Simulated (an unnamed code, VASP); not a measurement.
# SiC2: VASP beside the unnamed code

The input INCAR:

```
  ALGO = Normal
  EDIFF = 1E-6
  EDIFFG = -0.04
  ENCUT = 600
  GGA = PE
  IBRION = 2
  ISIF = 3
  ISMEAR = 0
  LASPH = T
  LCHARG = F
  LREAL = F
  LWAVE = F
  NELM = 100
  NSW = 90
  PREC = Accurate
  SIGMA = 0.1
```

Contents of KPOINTS:

```
k-points
0
Gamma
  12 12 1
```

Contents of POSCAR:

```
SiC2
1.0
    2.0843654100      0.0000000000      0.0000000000
   -1.0421827000      1.8051134000      0.0000000000
    0.0000000000      0.0000000000     21.7005186200
Si C
2 4
Direct
    0.3333333300      0.6666666700      0.5000000000
    0.6666666700      0.3333333300      0.5000000000
    0.3333333300      0.6666666700      0.8333333300
    0.3333333300      0.6666666700      0.1666666700
    0.6666666700      0.3333333300      0.8333333300
    0.6666666700      0.3333333300      0.1666666700
```

Input for the unnamed code:

```yaml
crystal:
  lattice:
    - [2.08436541, 0.0, 0.0]
    - [-1.0421827, 1.8051134, 0.0]
    - [0.0, 0.0, 21.70051862]
  atoms:
    - { symbol: Si, position: [0.33333333, 0.66666667, 0.5] }
    - { symbol: Si, position: [0.66666667, 0.33333333, 0.5] }
    - { symbol: C, position: [0.33333333, 0.66666667, 0.83333333] }
    - { symbol: C, position: [0.33333333, 0.66666667, 0.16666667] }
    - { symbol: C, position: [0.66666667, 0.33333333, 0.83333333] }
    - { symbol: C, position: [0.66666667, 0.33333333, 0.16666667] }
basis:
  ecutwfc: 420
kpoints:
  mp_grid: { grid: [12, 12, 1] }
hamiltonian:
  xc: pbe
scf:
  occupations: { method: gaussian, width: 0.1 }
  lower_state_search: "off"
output:
  forces: true
  stress: true
  eigenvalues: true
relax:
  adjacent_minimum: "off"
  f_tol: 0.04
  max_steps: 70
  cell: { stress_tol: 0.4 }
```

Alike in both runs: task relaxation of cell and atoms; functional PBE; k mesh 12 × 12 × 1; occupations gaussian, width 0.1 eV; no spin polarisation.

|  | VASP | unnamed code |
| --- | --- | --- |
| version | VASP 6.6.1 | unnamed code |
| potentials or method | VASP PAW PBE potentials, release 64 (Si, C), cutoff 600 eV | scalar-relativistic, plane waves, PAW |
| valence electrons in the cell | 24 | 24 |

```tsv
	VASP	unnamed code	unnamed code less VASP
gap on the k mesh at the Fermi level, each at its own relaxed structure (eV)	none	none	-
relaxed volume (Å³/atom)	19.68	20.63	+0.955
relaxed cell length with the largest relative difference (Å)	3.171	3.228	+0.0572
```

A gap of «none» marks a metal or a gap that the smearing closes.

Noted on VASP's run: the volume moved by over 15 %.

Run times:

|  | VASP | unnamed code |
| --- | --- | --- |
| wall time | not given | 32 s |
| run on | 1 core | 1 thread |
| processor | AMD EPYC 7R43 (Zen 3) | Intel Xeon 6975P-C (Granite Rapids) |
| launch command | `mpirun -np 1 vasp_std > vasp.out` | `dft run input.yaml --threads 1 --pin off --max-ram 2560MiB --backend cpu --events-out ev --progress --plain --runs-dir out` |

Each run was timed once on a shared host, so it is rough. The unnamed code's time covers its whole relaxation, of 22 steps. The unnamed code was a development build.
